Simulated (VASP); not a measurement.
# GaP (F-43m) in VASP: single point with PBE

Aim: the single point of GaP with PBE.

All numbers are computed with VASP 6.6.1; they aren't measurements. Logs are shortened: lines on timing, memory, paths and dates and some standing lists are left out, and cuts for length are marked.

## Step 1: The cell of the first run

Symmetry: F-43m, No. 216, cubic system. The conventional cell has a = 5.507 Å, b = 5.507 Å, c = 5.507 Å, α = 90.00°, β = 90.00°, γ = 90.00°. Ga (site symmetry -43m) has 4 P at 2.38 Å within 3.1 Å. Within 3.1 Å of P (site symmetry -43m) lie 4 Ga at 2.38 Å.

## Step 2: Single point, PBE

INCAR

```
SYSTEM = GaP
  ALGO = Normal
  EDIFF = 1E-6
  ENCUT = 500
  GGA = PE
  GGA_COMPAT = .FALSE.
  ISIF = 2
  ISMEAR = 0
  LASPH = .TRUE.
  LCHARG = .TRUE.
  LELF = .TRUE.
  LREAL = .FALSE.
  LVHAR = .TRUE.
  LWAVE = .FALSE.
  NBANDS = 16
  NELM = 120
  PREC = Accurate
  SIGMA = 0.02
```

KPOINTS

```
k-points
0
G
  10 10 10
  0 0 0
```

POSCAR

```
GaP
1.0
    0.0000000000      2.7533028934      2.7533028934
    2.7533028934      0.0000000000      2.7533028934
    2.7533028934      2.7533028934      0.0000000000
Ga P
1 1
Direct
    0.0000000000      0.0000000000      0.0000000000
    0.2500000000      0.2500000000      0.2500000000
```

Potentials or basis: VASP PAW PBE potentials, release 64 (Ga_d, P).

On the command line:

```sh
cat potpaw_PBE.64/Ga_d/POTCAR potpaw_PBE.64/P/POTCAR > POTCAR
mpirun -np 1 vasp_std > vasp.out
```

OUTCAR:

```text
SYSTEM = GaP
   EDIFF = 1E-6
   ENCUT = 500
   GGA = PE
   ISIF = 2
   ISMEAR = 0
   LASPH = .TRUE.
   LREAL = .FALSE.
   NELM = 120
   PREC = Accurate

 ion  position               nearest neighbor table
   1  0.000  0.000  0.000-   2 2.38   2 2.38   2 2.38   2 2.38
   2  0.250  0.250  0.250-   1 2.38   1 2.38   1 2.38   1 2.38

  LATTYP: Found a face centered cubic cell.
 ALAT       =     5.5066057868

  Lattice vectors:

 A1 = (   0.0000000000,   2.7533028934,   2.7533028934)
 A2 = (   2.7533028934,   0.0000000000,   2.7533028934)
 A3 = (   2.7533028934,   2.7533028934,   0.0000000000)

Analysis of symmetry for initial positions (statically):
=====================================================================
 Subroutine PRICEL returns:
 Original cell was already a primitive cell.

 Routine SETGRP: Setting up the symmetry group for a
 face centered cubic supercell.

 Subroutine GETGRP returns: Found 24 space group operations
 (whereof 24 operations were pure point group operations)
 out of a pool of 48 trial point group operations.

The static configuration has the point symmetry T_d .

Analysis of symmetry for dynamics (positions and initial velocities):
=====================================================================
 Subroutine PRICEL returns:
 Original cell was already a primitive cell.

 Routine SETGRP: Setting up the symmetry group for a
 face centered cubic supercell.

 Subroutine GETGRP returns: Found 24 space group operations
 (whereof 24 operations were pure point group operations)
 out of a pool of 48 trial point group operations.

The dynamic configuration has the point symmetry T_d .

 Subroutine INISYM returns: Found 24 space group operations
 (whereof 24 operations are pure point group operations),
 and found     1 'primitive' translations

----------------------------------------------------------------------------------------

                                     Primitive cell

  volume of cell :      41.7438

  direct lattice vectors                    reciprocal lattice vectors
     0.000000000  2.753302893  2.753302893    -0.181600071  0.181600071  0.181600071
     2.753302893  0.000000000  2.753302893     0.181600071 -0.181600071  0.181600071
     2.753302893  2.753302893  0.000000000     0.181600071  0.181600071 -0.181600071

  length of vectors
     3.893758293  3.893758293  3.893758293     0.314540549  0.314540549  0.314540549

  position of ions in fractional coordinates (direct lattice)
     0.000000000  0.000000000  0.000000000
     0.250000000  0.250000000  0.250000000

  ion indices of the primitive-cell ions
   primitive index   ion index
                 1           1
                 2           2

----------------------------------------------------------------------------------------

 KPOINTS: k-points

Automatic generation of k-mesh.
 Grid dimensions read from file:
 generate k-points for:   10   10   10

 Generating k-lattice:

  Cartesian coordinates                     Fractional coordinates (reciprocal lattice)
    -0.018160007  0.018160007  0.018160007     0.100000000  0.000000000  0.000000000
     0.018160007 -0.018160007  0.018160007     0.000000000  0.100000000  0.000000000
     0.018160007  0.018160007 -0.018160007     0.000000000  0.000000000  0.100000000

  Length of vectors
     0.031454055  0.031454055  0.031454055

  Shift w.r.t. Gamma in fractional coordinates (k-lattice)
     0.000000000  0.000000000  0.000000000

 Subroutine IBZKPT returns following result:
 ===========================================

 Found     47 irreducible k-points:

 Following reciprocal coordinates:
            Coordinates               Weight
  0.000000  0.000000  0.000000      1.000000
  0.100000  0.000000  0.000000      8.000000
  0.200000  0.000000  0.000000      8.000000
  0.300000  0.000000  0.000000      8.000000
  0.400000  0.000000  0.000000      8.000000
  0.500000  0.000000  0.000000      4.000000
[... 16 lines left out ...]
  0.300000  0.300000  0.000000      6.000000
  0.400000  0.300000  0.000000     24.000000
 [... further k-points ...]
   k-points           NKPTS =     47   k-points in BZ     NKDIM =     47   number of bands    NBANDS=     16
   number of dos      NEDOS =    301   number of ions     NIONS =      2
   total plane-waves  NPLWV =  21952
   dimension x,y,z NGX =    28 NGY =   28 NGZ =   28
   dimension x,y,z NGXF=    56 NGYF=   56 NGZF=   56
   ions per type =               1   1
   NGX,Y,Z   is equivalent  to a cutoff of  11.95, 11.95, 11.95 a.u.
   NGXF,Y,Z  is equivalent  to a cutoff of  23.91, 23.91, 23.91 a.u.
 SYSTEM =  GaP
   PREC   = accura    normal or accurate (medium, high low for compatibility)
   ISTART =      0    job   : 0-new  1-cont  2-samecut
   ICHARG =      2    charge: 1-file 2-atom 10-const
   ISPIN  =      1    spin polarized calculation?
   LNONCOLLINEAR =      F non collinear calculations
   LSORBIT =      F    spin-orbit coupling
   LASPH  =      T    aspherical Exc in radial PAW
   ENCUT  =  500.0 eV  36.75 Ry    6.06 a.u.   7.10  7.10  7.10*2*pi/ulx,y,z
   NELM   =    120;   NELMIN=  2; NELMDL= -5     # of ELM steps
   EDIFF  = 0.1E-05   stopping-criterion for ELM
   LREAL  =      F    real-space projection
   EDIFFG = 0.1E-04   stopping-criterion for IOM
   NSW    =      0    number of steps for IOM
   IBRION =     -1    ionic relax: 0-MD 1-quasi-New 2-CG
   NFREE  =      0    steps in history (QN), initial steepest desc. (CG)
   ISIF   =      2    stress and relaxation
   ISYM   =      2    0-nonsym 1-usesym 2-fastsym
   POTIM  = 0.5000    time-step for ionic-motion
   TEBEG  =    0.0;   TEEND  =   0.0 temperature during run
   PSTRESS=    0.0 pullay stress
   NELECT =      18.0000    total number of electrons
   NUPDOWN=      -1.0000    fix difference up-down
   EMIN   =  10.00;   EMAX   =-10.00  energy-range for DOS
   EFERMI =   0.00;   METHOD = LEGACY
   ISMEAR =     0;   SIGMA  =   0.02  broadening in eV -4-tet -1-fermi 0-gaus
   EFERMI_NEDOS =   21; number of points for ismear=-14 and -15
   IALGO  =     38    algorithm
   IMIX   =      4    mixing-type and parameters
     AMIX     =   0.40;   BMIX     =  1.00
     AMIX_MAG =   1.60;   BMIX_MAG =  1.00
  volume/ion in A,a.u.               =      20.87       140.85
  Fermi-wavevector in a.u.,A,eV,Ry     =   1.236806  2.337225 20.812692  1.529690
  Thomas-Fermi vector in A             =   2.371400
   LORBIT       =      0    0 simple, 1 ext, 2 COOP (PROOUT), +10 PAW based schemes
   GGA     = PE    functional components
   LHFCALC =     F    Hartree Fock is set to
   AEXX    =    0.0000 exact exchange contribution
   IVDW    =     0    specifies the selected vdW correction
   LEPSILON=     F    determine dielectric tensor
   LRPA    =     F    only Hartree local field effects (RPA)
 non-spin polarized calculation
 Gauss-broadening in eV      SIGMA  =   0.02
  energy-cutoff  :      500.00
  volume of cell :       41.74
 maximum number of plane-waves:      1073
   NGX = 15   NGY = 15   NGZ = 15

 number of electron      18.0000009 magnetization

 Free energy of the ion-electron system (eV)
  ---------------------------------------------------
  ext. energy  EPLUGINS =         0.00000000
  ---------------------------------------------------
  free energy    TOTEN  =        -9.12747717 eV

  energy without entropy =       -9.12747717  energy(sigma->0) =       -9.12747717

 E-fermi :   4.4331     XC(G=0):  -9.6943

 val. band max:        4.3424952479   @ k =   0.0000   0.0000   0.0000
 cond. band min:       5.9160331071   @ k =   0.0000   0.0000   0.0000
 fundamental gap:      1.5735378593
 Fermi energy:         4.4331458813

 k-point     1 :       0.0000    0.0000    0.0000
  band No.  band energies     occupation
      1     -10.1584      2.00000
      2     -10.1584      2.00000
      3     -10.1584      2.00000
      4     -10.0677      2.00000
      5     -10.0677      2.00000
      6      -7.9222      2.00000
[... 8 lines left out ...]
     15      14.0876      0.00000
     16      14.0876      0.00000

 k-point     2 :       0.1000    0.0000    0.0000
  band No.  band energies     occupation
      1     -10.1661      2.00000
      2     -10.1556      2.00000
      3     -10.1556      2.00000
      4     -10.0677      2.00000
      5     -10.0677      2.00000
      6      -7.7973      2.00000
[... 8 lines left out ...]
     15      13.6333      0.00000
     16      13.6333      0.00000

 k-point     3 :       0.2000    0.0000    0.0000
  band No.  band energies     occupation
      1     -10.1853      2.00000
      2     -10.1488      2.00000
      3     -10.1488      2.00000
      4     -10.0673      2.00000
      5     -10.0673      2.00000
      6      -7.4354      2.00000
[... 8 lines left out ...]
     15      13.2210      0.00000
     16      14.3421      0.00000

 k-point     4 :       0.3000    0.0000    0.0000
  band No.  band energies     occupation
      1     -10.2073      2.00000
      2     -10.1418      2.00000
      3     -10.1418      2.00000
      4     -10.0654      2.00000
      5     -10.0654      2.00000
      6      -6.8830      2.00000
[... 8 lines left out ...]
     15      13.6102      0.00000
     16      13.9996      0.00000
[... 324 lines left out ...]
 k-point    22 :      -0.2000    0.2000    0.0000
  band No.  band energies     occupation
      1     -10.2128      2.00000
      2     -10.1372      2.00000
      3     -10.1362      2.00000
      4     -10.0707      2.00000
      5     -10.0638      2.00000
      6      -6.6934      2.00000
[... 8 lines left out ...]
     15      15.4947      0.00000
     16      16.2318      0.00000

 k-point    23 :       0.3000    0.3000    0.0000
  band No.  band energies     occupation
      1     -10.2334      2.00000
      2     -10.1206      2.00000
      3     -10.1206      2.00000
      4     -10.0869      2.00000
      5     -10.0549      2.00000
      6      -6.5210      2.00000
[... 8 lines left out ...]
     15      15.4087      0.00000
     16      17.8961      0.00000

 k-point    24 :       0.4000    0.3000    0.0000
  band No.  band energies     occupation
      1     -10.2444      2.00000
      2     -10.1153      2.00000
      3     -10.1135      2.00000
      4     -10.0893      2.00000
      5     -10.0530      2.00000
      6      -6.0254      2.00000
[... 8 lines left out ...]
     15      16.0421      0.00000
     16      17.8860      0.00000

 [... further k-points ...]

------------------------ aborting loop because EDIFF is reached ----------------------------------------

  FORCE on cell =-STRESS in cart. coord.  units (eV):
  Direction    XX          YY          ZZ          XY          YZ          ZX
  --------------------------------------------------------------------------------------
  -------------------------------------------------------------------------------------
  Total       -0.0247925     -0.0247925     -0.0247925      0.0000000      0.0000000     -0.0000000
  in kB       -0.9515669     -0.9515669     -0.9515669      0.0000000      0.0000000     -0.0000000
  external PRESSURE =      -0.9515669 kB  Pullay stress =       0.0000000 kB

 VOLUME and BASIS-vectors are now :
 -----------------------------------------------------------------------------
  energy-cutoff  :      500.00
  volume of cell :       41.74
      direct lattice vectors                 reciprocal lattice vectors
     0.000000000  2.753302893  2.753302893    -0.181600071  0.181600071  0.181600071
     2.753302893  0.000000000  2.753302893     0.181600071 -0.181600071  0.181600071
     2.753302893  2.753302893  0.000000000     0.181600071  0.181600071 -0.181600071

 POSITION                                       TOTAL-FORCE (eV/Angst)
 -----------------------------------------------------------------------------------
      0.00000      0.00000      0.00000         0.000000      0.000000      0.000000
      1.37665      1.37665      1.37665        -0.000000     -0.000000     -0.000000
 -----------------------------------------------------------------------------------
    total drift:                                0.000001      0.000001      0.000001

  FREE ENERGIE OF THE ION-ELECTRON SYSTEM (eV)
  ---------------------------------------------------
  free  energy   TOTEN  =        -9.1274771682 eV

  energy  without entropy=       -9.1274771682  energy(sigma->0) =       -9.12747717
```

It took 40 s on 1 thread of Intel Xeon 8259CL, shared host; peak memory 0.17 GiB.

Results:

```
Free energy            : -9.1275 eV
Pressure               : -0.1 GPa
Band gap on the k mesh : 1.57 eV
```
